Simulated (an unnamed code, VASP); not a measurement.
# PbI7 in VASP and in the unnamed code

```
CELL_PARAMETERS angstrom
0.00000 5.23326 5.23326
5.23326 0.00000 5.23326
5.23326 5.23326 0.00000
ATOMIC_POSITIONS crystal
Pb 0.00000 0.00000 0.00000
I 0.50000 0.50000 0.50000
I 0.00000 0.50000 0.00000
I 0.50000 0.00000 0.00000
I 0.00000 0.50000 0.50000
I 0.50000 0.00000 0.50000
I 0.00000 0.00000 0.50000
I 0.50000 0.50000 0.00000
```

Change from the starting cell: species swapped into the SbPt7 type (Fm-3m, No. 225).

Alike in both runs: functional PBE; k mesh 6 × 6 × 6; occupations gaussian, width 0.1 eV; no spin polarisation.

The unnamed code relaxed the structure, and its values are those at the end. VASP's run is a single point on that final structure, the one shown.

|  | VASP | unnamed code |
| --- | --- | --- |
| version | VASP 6.6.1 | unnamed code |
| potentials or method | VASP PAW PBE potentials, release 64 (Pb_d, I) | scalar-relativistic, plane waves, PAW |
| plane-wave cutoff (eV) | 520 | 420 |
| valence electrons in the cell | 63 | 133 |

|  | VASP | unnamed code | unnamed code less VASP |
| --- | --- | --- | --- |
| gap on the k mesh at the Fermi level (eV) | none | none | - |
| pressure (GPa) | 0.0 | 0.0 | +0.02 |

A gap of «none» marks a metal or a gap that the smearing closes. With one functional, cell and mesh, what is left measures potentials, basis and numerics. VASP's potentials hold 63 valence electrons a cell and the unnamed code's 133, so a difference there can come from the potentials and not from the codes.

Spin-orbit coupling is off throughout.

Cost of the runs:

|  | VASP | unnamed code |
| --- | --- | --- |
| wall time | not given | 54 s |
| run on | 1 core | 1 thread |
| processor | Intel Xeon 6975P-C (Granite Rapids) | Intel Xeon 6975P-C (Granite Rapids) |
| launch command | `mpirun -np 1 vasp_std > vasp.out` | `dft run input.yaml --threads 1 --pin off --max-ram 2560MiB --backend cpu --events-out ev --progress --plain --runs-dir out` |

Each run was timed once on a shared host, so it is rough. The unnamed code's time covers its whole relaxation, of 5 steps. The unnamed code was a development build.
